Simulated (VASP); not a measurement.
Write the native input for VASP 6.6.1 that does the following.

```
Task                                : relaxation of the atoms
Functional                          : PBE
Dispersion                          : D3(BJ)
Potentials or basis                 : VASP PAW PBE potentials, release 64 (Cd, Te)
Cutoff                              : 450 eV
k mesh                              : 6 × 6 × 1
Occupations                         : gaussian, width 0.05 eV
Spin                                : no spin polarisation
Dipole correction                   : yes
Atoms held fixed (from 0)           : [2]
Further INCAR settings              : ALGO = Normal; EDIFF = 1e-07; NELMDL = -8; IBRION = 2; EDIFFG = -0.003; NSW = 40
Atoms held along some axes (from 0) : atom 0 along a and b; atom 1 along a and b; atom 3 along a and b
```

The structure of CdTe lies in POSCAR:

```
CdTe
1.0
    4.6795460501      0.0000000000      0.0000000000
   -2.3397730250      4.0526057576      0.0000000000
    0.0000000000      0.0000000000     18.5599064158
Cd Te
2 2
Selective dynamics
Direct
    0.3333333333      0.6666666667      0.2743480522  F F T
    0.3333333333      1.6666666667      0.5087621808  F F T
    0.6666666667      0.3333333333      0.2424581191  F F F
    0.6666666667      1.3333333333      0.4786536471  F F T
```

This cell differs from its parent crystal: layers slid over each other.

These files were run (other wordings do the same):

INCAR

```
PREC     = Accurate       # precision mode
ENCUT    = 450            # plane-wave cutoff, eV
EDIFF    = 1E-7           # SCF threshold, eV
ISMEAR   = 0              # smearing method
SIGMA    = 0.05           # smearing width, eV
LREAL    = False          # projectors in reciprocal space
LASPH    = True           # aspherical terms in the spheres
NELM     = 120            # most SCF steps
ALGO     = Normal         # electronic algorithm
ISIF     = 2              # what is computed and relaxed
LWAVE    = False          # write WAVECAR
LCHARG   = False          # write CHGCAR
LDIPOL   = True         
IDIPOL   = 3            
DIPOL    = 0.5 0.5 0.376
GGA      = PE             # functional
IVDW     = 12             # dispersion correction
IBRION   = 2              # ionic algorithm
NSW      = 40             # ionic steps
EDIFFG   = -0.003         # ionic threshold
GGA_COMPAT= False        
NELMIN   = 4            
NELMDL   = -8
```

KPOINTS

```
Automatic mesh
0
Gamma
  6 6 1
```

Potentials or basis: VASP PAW PBE potentials, release 64 (Cd, Te).

Run with:

```bash
$ cat potpaw_PBE.64/Cd/POTCAR potpaw_PBE.64/Te/POTCAR > POTCAR
$ mpirun -np 1 vasp_std > vasp.out
```

Results of the run:

The energy gained by relaxing is 0.3 meV/atom and the ionic steps are 16. The band gap on the k mesh is 0.58 eV and the dispersion energy per atom is -0.204 eV.

Caveat: the cell differs from its parent crystal (layers slid over each other); semilocal functionals underestimate gaps, and a narrow one can read as zero; spin-orbit coupling is left out, which moves the levels of the heavy elements.

Wall time 6.3 min on 1 thread of Oxide Virtual Turin-like Processor (shared host), peak memory 0.37 GiB.
